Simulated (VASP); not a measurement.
# MoS2 (P-3m1) in VASP: further runs, part 2 of 2

VASP 6.6.1. The steps go on from the part before.

## (5) Relaxation of cell and atoms, PBEsol

This run uses another cell than the first one, of 18.98 Å³/atom.

File INCAR:

```
PREC = Accurate ; ENCUT = 600
EDIFF = 1E-6 ; ISMEAR = -1
SIGMA = 0.1 ; LREAL = F
LASPH = T ; NELM = 80
ALGO = Normal ; ISIF = 3
LWAVE = F ; LCHARG = F
GGA = PS ; IBRION = 2
NSW = 100 ; EDIFFG = -0.01
```

File KPOINTS:

```
regular mesh
0
Gamma
  12 12 6
```

File POSCAR:

```
MoS2
1.0
    3.2274645600      0.0000000000      0.0000000000
   -1.6137322800      2.7950663000      0.0000000000
    0.0000000000      0.0000000000      6.3124734200
Mo S
1 2
Direct
    0.0000000000      0.0000000000      0.5000000000
    0.3333333283      0.6666666691      0.2553193198
    0.6666666717      0.3333333309      0.7446806802
```

Potentials or basis: VASP PAW PBE potentials, release 64 (Mo_sv, S).

On the command line:

```sh
cat potpaw_PBE.64/Mo_sv/POTCAR potpaw_PBE.64/S/POTCAR > POTCAR
mpirun -np 1 vasp_std > vasp.out
```

OUTCAR:

```text
PREC = Accurate
   ENCUT = 600
   EDIFF = 1E-6
   ISMEAR = -1
   LREAL = F
   LASPH = T
   NELM = 80
   ISIF = 3
   GGA = PS
   IBRION = 2
   NSW = 100
   EDIFFG = -0.01

 ion  position               nearest neighbor table
   1  0.000  0.000  0.500-   2 2.42   3 2.42   2 2.42   3 2.42   3 2.42   2 2.42
   2  0.333  0.667  0.255-   1 2.42   1 2.42   1 2.42
   3  0.667  0.333  0.745-   1 2.42   1 2.42   1 2.42

  LATTYP: Found a hexagonal cell.
 ALAT       =     3.2274645600
 C/A-ratio  =     1.9558614208

  Lattice vectors:

 A1 = (   3.2274645600,   0.0000000000,   0.0000000000)
 A2 = (  -1.6137322800,   2.7950663000,   0.0000000000)
 A3 = (   0.0000000000,   0.0000000000,   6.3124734200)

Analysis of symmetry for initial positions (statically):
=====================================================================
 Subroutine PRICEL returns:
 Original cell was already a primitive cell.

 Routine SETGRP: Setting up the symmetry group for a
 hexagonal supercell.

 Subroutine GETGRP returns: Found 12 space group operations
 (whereof 12 operations were pure point group operations)
 out of a pool of 24 trial point group operations.

The static configuration has the point symmetry D_3d.

Analysis of symmetry for dynamics (positions and initial velocities):
=====================================================================
 Subroutine PRICEL returns:
 Original cell was already a primitive cell.

 Routine SETGRP: Setting up the symmetry group for a
 hexagonal supercell.

 Subroutine GETGRP returns: Found 12 space group operations
 (whereof 12 operations were pure point group operations)
 out of a pool of 24 trial point group operations.

The dynamic configuration has the point symmetry D_3d.

 Subroutine INISYM returns: Found 12 space group operations
 (whereof 12 operations are pure point group operations),
 and found     1 'primitive' translations

----------------------------------------------------------------------------------------
[... 141 lines left out ...]
  ---------------------------------------------------
  free energy    TOTEN  =       -22.58777693 eV

  energy without entropy =      -22.54268672  energy(sigma->0) =      -22.56523183

------------------------ aborting loop because EDIFF is reached ----------------------------------------

  FORCE on cell =-STRESS in cart. coord.  units (eV):
  Direction    XX          YY          ZZ          XY          YZ          ZX
  --------------------------------------------------------------------------------------
  -------------------------------------------------------------------------------------
  Total       -1.5950468     -1.5950468     -0.3168915      0.0000000      0.0000000      0.0000000
  in kB      -44.8777262    -44.8777262     -8.9159584      0.0000000      0.0000000      0.0000000
  external PRESSURE =     -32.8904702 kB  Pullay stress =       0.0000000 kB
[... 92 lines left out ...]
  FREE ENERGIE OF THE ION-ELECTRON SYSTEM (eV)
  ---------------------------------------------------
  free  energy   TOTEN  =       -22.6119927965 eV

  energy  without entropy=      -22.5694497000  energy(sigma->0) =      -22.59072125

[... ionic steps 4 to 20 ...]

--------------------------------------- Ionic step       21  -------------------------------------------

 number of electron      26.0000001 magnetization

------------------------ aborting loop because EDIFF is reached ----------------------------------------
[... 69 lines left out ...]
--------------------------------------- Ionic step       23  -------------------------------------------

 number of electron      26.0000001 magnetization

 Free energy of the ion-electron system (eV)
  ---------------------------------------------------
  ext. energy  EPLUGINS =         0.00000000
  ---------------------------------------------------
  free energy    TOTEN  =       -22.63989604 eV

  energy without entropy =      -22.60088239  energy(sigma->0) =      -22.62038922

 E-fermi :   7.8437     XC(G=0): -11.1234

 val. band max:        7.8368083230   @ k =   0.2500   0.2500   0.0000
 cond. band min:       7.8551904835   @ k =   0.3333   0.2500   0.1667
 fundamental gap:      0.0183821605
 Fermi energy:         7.8436652584

 k-point     1 :       0.0000    0.0000    0.0000
  band No.  band energies     occupation
      1     -53.7763      2.00000
      2     -27.9049      2.00000
      3     -27.7581      2.00000
      4     -27.7581      2.00000
      5      -7.2986      2.00000
      6      -5.7104      2.00000
[... 457 lines left out ...]
      4     -27.7827      2.00000
      5      -6.7905      2.00000
      6      -5.6911      2.00000
[... 9 lines left out ...]
     16      10.5498      0.00000
     17      11.1881      0.00000

 [... further k-points ...]

------------------------ aborting loop because EDIFF is reached ----------------------------------------

  FORCE on cell =-STRESS in cart. coord.  units (eV):
  Direction    XX          YY          ZZ          XY          YZ          ZX
  --------------------------------------------------------------------------------------
  -------------------------------------------------------------------------------------
  Total       -0.0218326     -0.0218326     -0.0109471      0.0000000      0.0000000      0.0000000
  in kB       -0.6654095     -0.6654095     -0.3336437      0.0000000      0.0000000      0.0000000
  external PRESSURE =      -0.5548209 kB  Pullay stress =       0.0000000 kB
[... 18 lines left out ...]
  FREE ENERGIE OF THE ION-ELECTRON SYSTEM (eV)
  ---------------------------------------------------
  free  energy   TOTEN  =       -22.6398960442 eV

  energy  without entropy=      -22.6008823871  energy(sigma->0) =      -22.62038922

 reached required accuracy - stopping structural energy minimisation
```

CONTCAR:

```text
MoS2
   1.00000000000000
     3.1447169062136520   -0.0000000000000000   -0.0000000000000000
    -1.5723584531068260    2.7234047296226844    0.0000000000000000
     0.0000000000000000    0.0000000000000001    6.1380898247727878
  Mo              S
     1     2
Direct
     0.0000000000000000    0.0000000000000000    0.5000000000000000
     0.3333333283000002    0.6666666691000032    0.2419037220313590
     0.6666666716999998    0.3333333308999968    0.7580962779686411

  0.00000000E+00  0.00000000E+00  0.00000000E+00
  0.00000000E+00  0.00000000E+00  0.00000000E+00
  0.00000000E+00  0.00000000E+00  0.00000000E+00
```

Run time: 19 min. Hardware: 1 thread of Intel Xeon Platinum 8375C at 2.90GHz (Ice Lake), shared host; peak memory 0.28 GiB.

Results:

```yaml
Free_energy: -22.6399 eV
Relaxed_volume: 17.52 Å³/atom
Relaxed_cell: a = 3.145 Å, b = 3.145 Å, c = 6.138 Å, α = 90.00°, β = 90.00°, γ = 120.00°
Space_group_after_relaxing_to_0.1_Å: P-3m1 (No. 164)
Energy_gained_by_relaxing: 17.4 meV/atom
Ionic_steps: 23
Pressure_after_relaxing: -0.1 GPa
Largest_force_after_relaxing: 0.008 eV/Å
Band_gap_on_the_k_mesh: zero (bands 13 and 14 overlap by 1.01 eV)
```

Forces in eV/Å, atoms in the order of the input:
```
Mo   0.000  0.000  0.000
S    0.000  0.000 -0.008
S    0.000  0.000  0.008
```

The path:
| step | energy change (eV) | largest force (eV/Å) | pressure (GPa) | volume (Å³) |
| --- | --- | --- | --- | --- |
| 1 | 0.0000 | 0.0214 | -3.29 | 56.94 |
| 2 | -0.0094 | 0.8299 | 4.52 | 53.79 |
| 3 | -0.0242 | 0.4630 | 0.88 | 55.14 |
| 4 | -0.0462 | 0.1141 | 0.11 | 54.50 |
| 5 | -0.0469 | 0.0405 | -0.04 | 54.37 |
| 6 | -0.0472 | 0.0352 | -0.10 | 54.33 |
| 7 | -0.0479 | 0.0181 | -0.26 | 54.21 |
| 8 | -0.0490 | 0.0149 | -0.58 | 53.98 |
| 9 | -0.0498 | 0.0775 | -1.16 | 53.51 |
| 10 | -0.0498 | 0.0771 | -1.14 | 53.49 |
| 11 | -0.0500 | 0.0741 | -1.11 | 53.45 |
| 12 | -0.0502 | 0.0665 | -1.06 | 53.37 |
| 13 | -0.0507 | 0.0523 | -0.94 | 53.21 |
| 14 | -0.0513 | 0.0242 | -0.68 | 52.88 |
| 15 | -0.0514 | 0.0332 | -0.13 | 52.23 |
| 16 | -0.0516 | 0.0120 | -0.32 | 52.48 |
| 17 | -0.0516 | 0.0098 | -0.36 | 52.51 |
| 18 | -0.0517 | 0.0134 | -0.31 | 52.51 |
| 19 | -0.0519 | 0.0247 | -0.13 | 52.51 |
| 20 | -0.0520 | 0.0487 | 0.18 | 52.50 |
| 21 | -0.0520 | 0.0442 | 0.14 | 52.50 |
| 22 | -0.0521 | 0.0270 | 0.05 | 52.54 |
| 23 | -0.0521 | 0.0076 | -0.06 | 52.57 |

Final structure:
```
CELL_PARAMETERS angstrom
3.14472 0.00000 0.00000
-1.57236 2.72340 0.00000
0.00000 0.00000 6.13809
ATOMIC_POSITIONS crystal
Mo 0.00000 0.00000 0.50000
S 0.33333 0.66667 0.24190
S 0.66667 0.33333 0.75810
```

Levels at points of the mesh, in eV from the Fermi level:
```csv
k point,band 11,band 12,band 13,band 14,band 15,band 16
"(0.00, 0.00, 0.00)",-1.54,-0.86,-0.86,-0.03,-0.03,3.21
"(0.50, 0.00, 0.00)",-3.39,-1.91,-1.66,1.28,1.84,3.76
"(0.00, 0.00, 0.50)",-0.87,-0.87,-0.18,-0.14,-0.14,3.46
"(0.50, 0.00, 0.50)",-2.48,-2.30,-1.40,1.28,1.99,3.24
```

Caveat: the PAW data sets were made with another functional, which shifts forces and pressure a little; this functional lacks dispersion, which binds layers or chains, so the pressure and a relaxed spacing across them are unreliable.

## (6) Relaxation of cell and atoms, BLYP+D3(BJ)

This run uses another cell than the first one, of 18.98 Å³/atom.

File INCAR:

```
PREC     = Accurate       # precision mode
ENCUT    = 600            # plane-wave cutoff, eV
EDIFF    = 1E-6           # SCF threshold, eV
ISMEAR   = -1             # smearing method
SIGMA    = 0.1            # smearing width, eV
LREAL    = False          # projectors in reciprocal space
LASPH    = True           # aspherical terms in the spheres
NELM     = 60             # most SCF steps
ALGO     = Normal         # electronic algorithm
ISIF     = 3              # what is computed and relaxed
LWAVE    = False          # write WAVECAR
LCHARG   = False          # write CHGCAR
GGA      = B5             # functional
ALDAX    = 1.0          
AGGAX    = 1.0          
AGGAC    = 1.0          
ALDAC    = 0.0          
IVDW     = 12             # dispersion correction
VDW_S6   = 1.0          
VDW_S8   = 2.6996       
VDW_A1   = 0.4298       
VDW_A2   = 4.2359       
IBRION   = 2              # ionic algorithm
NSW      = 100            # ionic steps
EDIFFG   = -0.01          # ionic threshold
```

KPOINTS is that of step 5.

POSCAR is that of step 5.

Potentials or basis: VASP PAW PBE potentials, release 64 (Mo_sv, S).

On the command line:

```sh
cat potpaw_PBE.64/Mo_sv/POTCAR potpaw_PBE.64/S/POTCAR > POTCAR
mpirun -np 1 vasp_std > vasp.out
```

OUTCAR:

```text
PREC = Accurate
   ENCUT = 600
   EDIFF = 1E-6
   ISMEAR = -1
   LREAL = False
   LASPH = True
   NELM = 60
   ISIF = 3
   GGA = B5
   IVDW = 12
   IBRION = 2
   NSW = 100
   EDIFFG = -0.01
 IVDW          = 12

 ion  position               nearest neighbor table
   1  0.000  0.000  0.500-   2 2.42   3 2.42   2 2.42   3 2.42   3 2.42   2 2.42
   2  0.333  0.667  0.255-   1 2.42   1 2.42   1 2.42
   3  0.667  0.333  0.745-   1 2.42   1 2.42   1 2.42

  LATTYP: Found a hexagonal cell.
 ALAT       =     3.2274645600
 C/A-ratio  =     1.9558614208

  Lattice vectors:

 A1 = (   3.2274645600,   0.0000000000,   0.0000000000)
 A2 = (  -1.6137322800,   2.7950663000,   0.0000000000)
 A3 = (   0.0000000000,   0.0000000000,   6.3124734200)

Analysis of symmetry for initial positions (statically):
=====================================================================
 Subroutine PRICEL returns:
 Original cell was already a primitive cell.

 Routine SETGRP: Setting up the symmetry group for a
 hexagonal supercell.

 Subroutine GETGRP returns: Found 12 space group operations
 (whereof 12 operations were pure point group operations)
 out of a pool of 24 trial point group operations.

The static configuration has the point symmetry D_3d.

Analysis of symmetry for dynamics (positions and initial velocities):
=====================================================================
[... 166 lines left out ...]

 E8    (eV) :    -1.8767
[... 108 lines left out ...]
  FREE ENERGIE OF THE ION-ELECTRON SYSTEM (eV)
  ---------------------------------------------------
  free  energy   TOTEN  =       -21.1866744811 eV

  energy  without entropy=      -21.1386800804  energy(sigma->0) =      -21.16267728

 E-fermi :   7.3559     XC(G=0):  -9.9600

 val. band max:        7.3340092067   @ k =   0.2500   0.2500   0.0000
 cond. band min:       7.3655069558   @ k =   0.1667   0.1667   0.5000
 fundamental gap:      0.0314977491
 Fermi energy:         7.3559482787

 k-point     1 :       0.0000    0.0000    0.0000
  band No.  band energies     occupation
      1     -54.2482      2.00000
      2     -28.3905      2.00000
      3     -28.3597      2.00000
      4     -28.3597      2.00000
      5      -7.3095      2.00000
      6      -5.9432      2.00000
[... 459 lines left out ...]
      6      -5.9214      2.00000
[... 9 lines left out ...]
     16       9.9508      0.00000
     17      10.4749      0.00000

 [... further k-points ...]

[... ionic steps 4 to 11 ...]

--------------------------------------- Ionic step       12  -------------------------------------------

 number of electron      26.0000001 magnetization

------------------------ aborting loop because EDIFF is reached ----------------------------------------
[... 77 lines left out ...]
--------------------------------------- Ionic step       14  -------------------------------------------

 number of electron      26.0000001 magnetization

 Free energy of the ion-electron system (eV)
  ---------------------------------------------------
  ext. energy  EPLUGINS =         0.00000000
  ---------------------------------------------------
  free energy    TOTEN  =       -18.34438800 eV

  energy without entropy =      -18.30106974  energy(sigma->0) =      -18.32272887

 E-fermi :   8.7651     XC(G=0): -10.5999

 val. band max:        8.7218007662   @ k =  -0.2500  -0.4167   0.3333
 cond. band min:       8.7745110406   @ k =   0.0833  -0.0000   0.3333
 fundamental gap:      0.0527102744
 Fermi energy:         8.7651081365

 k-point     1 :       0.0000    0.0000    0.0000
  band No.  band energies     occupation
      1     -52.8059      2.00000
      2     -26.9579      2.00000
      3     -26.9309      2.00000
      4     -26.9309      2.00000
      5      -6.2928      2.00000
      6      -4.2633      2.00000
[... 505 lines left out ...]
  FREE ENERGIE OF THE ION-ELECTRON SYSTEM (eV)
  ---------------------------------------------------
  free  energy   TOTEN  =       -21.3160328975 eV

  energy  without entropy=      -21.2727146437  energy(sigma->0) =      -21.29437377

 reached required accuracy - stopping structural energy minimisation
```

Run time: 15 min. Hardware: 1 thread of Intel Xeon Platinum 8375C at 2.90GHz (Ice Lake), shared host; peak memory 0.29 GiB.

Results:

| Item | Value |
| --- | --- |
| Free energy | -21.3160 eV |
| Relaxed volume | 16.98 Å³/atom |
| Relaxed cell | a = 3.236 Å, b = 3.236 Å, c = 5.618 Å, α = 90.00°, β = 90.00°, γ = 120.00° |
| Space group after relaxing (to 0.1 Å) | P-3m1 (No. 164) |
| Energy gained by relaxing | 48.9 meV/atom |
| Ionic steps | 14 |
| Pressure after relaxing | 0.0 GPa |
| Band gap on the k mesh | zero (bands 13 and 14 overlap by 1.29 eV) |
| Dispersion energy per atom | -0.991 eV |

The path:
| step | energy change (eV) | largest force (eV/Å) | pressure (GPa) | volume (Å³) |
| --- | --- | --- | --- | --- |
| 1 | 0.0000 | 0.6445 | 0.51 | 56.94 |
| 2 | -0.0167 | 0.0357 | -3.24 | 57.45 |
| 3 | -0.0173 | 0.1305 | -2.69 | 57.37 |
| 4 | -0.0348 | 0.1138 | -2.37 | 56.62 |
| 5 | -0.0764 | 0.0583 | -1.22 | 54.40 |
| 6 | -0.0878 | 0.1247 | 2.48 | 50.14 |
| 7 | -0.0972 | 0.0002 | 0.64 | 52.07 |
| 8 | -0.1210 | 0.0207 | 0.47 | 51.58 |
| 9 | -0.1449 | 0.0643 | 0.48 | 50.49 |
| 10 | -0.1450 | 0.0682 | 0.48 | 50.42 |
| 11 | -0.1463 | 0.0801 | -0.36 | 50.94 |
| 12 | -0.1463 | 0.0803 | -0.37 | 50.94 |
| 13 | -0.1461 | 0.1014 | 0.44 | 50.96 |
| 14 | -0.1467 | 0.0017 | 0.02 | 50.95 |

Final structure:
```
Mo S
1.0
     3.23623    0.00000    0.00000
    -1.61811    2.80265    0.00000
     0.00000    0.00000    5.61751
Mo S
1 2
Direct
  0.00000 0.00000 0.50000
  0.33333 0.66667 0.22351
  0.66667 0.33333 0.77649
```

Levels at points of the mesh, in eV from the Fermi level:
```tsv
k point	band 10	band 11	band 12	band 13	band 14	band 15	band 16	band 17
(0.00, 0.00, 0.00)	-1.08	-0.88	-0.88	-0.75	-0.29	-0.29	2.79	2.79
(0.50, 0.00, 0.00)	-3.94	-3.54	-2.06	-1.50	0.93	1.71	3.58	3.86
(0.00, 0.00, 0.50)	-3.91	-0.91	-0.91	-0.63	-0.63	0.41	3.44	3.44
(0.50, 0.00, 0.50)	-4.19	-2.18	-1.78	-1.40	0.93	1.72	2.81	4.67
```

Caveat: the PAW data sets were made with another functional, which shifts forces and pressure a little.

## (7) Overview

| task | level | cell | cutoff (eV) | gap on the mesh (eV) | pressure (GPa) | relaxed volume (Å³/atom) | largest force (eV/Å) |
| --- | --- | --- | --- | --- | --- | --- | --- |
| single point | BLYP+D3(BJ) | a = 3.236, b = 3.236, c = 5.609 Å, angles 90.0, 90.0, 120.0°, 3 atoms, atomic positions A | 520 | none | 0.0 | - | 0.01 |
| single point | PBEsol | a = 3.145, b = 3.145, c = 6.105 Å, angles 90.0, 90.0, 120.0°, 3 atoms, atomic positions B | 520 | none | 0.0 | - | - |
| single point | r2SCAN | a = 3.227, b = 3.227, c = 6.246 Å, angles 90.0, 90.0, 120.0°, 3 atoms, atomic positions C | 520 | none | 0.0 | - | 0.01 |
| relaxation of cell and atoms | PBEsol | relaxed from a = 3.227, b = 3.227, c = 6.312 Å, angles 90.0, 90.0, 120.0°, 3 atoms, atomic positions D | 600 | none | -0.1 | 17.52 | 0.01 |
| relaxation of cell and atoms | BLYP+D3(BJ) | relaxed from a = 3.227, b = 3.227, c = 6.312 Å, angles 90.0, 90.0, 120.0°, 3 atoms, atomic positions D | 600 | none | 0.0 | 16.98 | - |

Alike in all rows: potentials or basis VASP PAW PBE potentials, release 64 (Mo_sv, S); no spin polarisation; k mesh 12 × 12 × 6; smearing fermi-dirac 0.1 eV.

Caveats: the PAW data sets were made with another functional, which shifts forces and pressure a little; this functional lacks dispersion, which binds layers or chains, so the pressure and a relaxed spacing across them are unreliable (at least some runs).

Absolute energies hang on the potentials; compare differences alone.

The gap in the log of VASP goes by the Fermi energy; the results here count the filled bands.